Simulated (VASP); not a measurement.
Write the native input for VASP 6.6.1 that does the following.

| Property | Result |
| --- | --- |
| Task | single point |
| Functional | r2SCAN |
| Potentials or basis | VASP PAW PBE potentials, release 64 (Ge_d) |
| Cutoff | 550 eV |
| k mesh | 6 × 6 × 6 |
| Occupations | fermi-dirac, width 0.02 eV |
| Spin | no spin polarisation |
| Dipole correction | no |
| Further INCAR settings | ALGO = Normal; EDIFF = 1e-06; NBANDS = 21 |

The system is Ge.

```
Ge
1.0
     0.00000    2.86496    2.86496
     2.86496    0.00000    2.86496
     2.86496    2.86496    0.00000
Ge
2
Direct
  0.00000 0.00000 0.00000
  0.25000 0.25000 0.25000
```

These files were run (other wordings do the same):

POSCAR

```
Ge
1.0
    0.0000000000      2.8649631192      2.8649631192
    2.8649631192      0.0000000000      2.8649631192
    2.8649631192      2.8649631192      0.0000000000
Ge
2
Direct
    0.0000000000      0.0000000000      0.0000000000
    0.2500000000      0.2500000000      0.2500000000
```

INCAR.step1

```
SYSTEM = Ge
ALGO = Normal ; EDIFF = 1E-5
ENCUT = 550 ; GGA = PE
GGA_COMPAT = .False. ; ISMEAR = -1
LASPH = .True. ; LCHARG = .False.
LREAL = .False. ; LWAVE = .True.
NBANDS = 21 ; NELM = 120
PREC = Accurate ; SIGMA = 0.02
```

INCAR.step2

```
SYSTEM = Ge
ALGO = Normal ; EDIFF = 1E-6
ENCUT = 550 ; GGA_COMPAT = .False.
ISIF = 2 ; ISMEAR = -1
ISTART = 1 ; LASPH = .True.
LCHARG = .False. ; LMIXTAU = .True.
LREAL = .False. ; LWAVE = .False.
METAGGA = R2SCAN ; NBANDS = 21
NELM = 120 ; PREC = Accurate
SIGMA = 0.02
```

KPOINTS

```
k-points
0
Gamma
  6 6 6
  0 0 0
```

Potentials or basis: VASP PAW PBE potentials, release 64 (Ge_d).

Launch:

```sh
$ cat potpaw_PBE.64/Ge_d/POTCAR > POTCAR
$ cp INCAR.step1 INCAR
$ mpirun -np 1 vasp_std > vasp.out
$ cp INCAR.step2 INCAR
$ mpirun -np 1 vasp_std > vasp.out
```

Results of the run:

```
Pressure               : -1.8 GPa
Band gap on the k mesh : 0.04 eV
```

Caveat: the PAW data sets were made with another functional, which shifts forces and pressure a little.

Wall time 65 s on 1 thread of Intel Xeon 8481C (shared host), peak memory 0.18 GiB.
